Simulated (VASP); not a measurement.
InP, 2 atoms in the cell. It takes space group F-43m (No. 216, cubic). The conventional cell has a = 5.861 Å, b = 5.861 Å, c = 5.861 Å, α = 90.00°, β = 90.00°, γ = 90.00°. Within 3.3 Å of In (site symmetry -43m) lie 4 P at 2.54 Å. Within 3.3 Å of P (site symmetry -43m) lie 4 In at 2.54 Å. 

| Quantity | Value |
| --- | --- |
| Program | VASP 6.6.1 |
| Task | single point |
| Functional | LDA |
| Potentials or basis | VASP PAW LDA potentials, release 64 (In_d, P) |
| Cutoff | 500 eV |
| k mesh | 6 × 6 × 6 |
| Occupations | gaussian, width 0.1 eV |
| Spin | no spin polarisation |
| Dipole correction | no |
| Further INCAR settings | ALGO = Normal; EDIFF = 1e-06; NBANDS = 16 |

Potentials or basis: VASP PAW LDA potentials, release 64 (In_d, P).

Launch:

```console
$ cat potpaw_LDA.64/In_d/POTCAR potpaw_LDA.64/P/POTCAR > POTCAR
$ mpirun -np 1 vasp_std > vasp.out
```

Hardware: 1 thread of AMD EPYC (Zen 3), with other jobs on the host.

**Question.** Estimate the wall time of this run.

**Answer.** Run time: 13 s on 1 thread of AMD EPYC (Zen 3), with other jobs on the host, peak memory 0.12 GiB. Counts: scf iterations 13, k points 16.
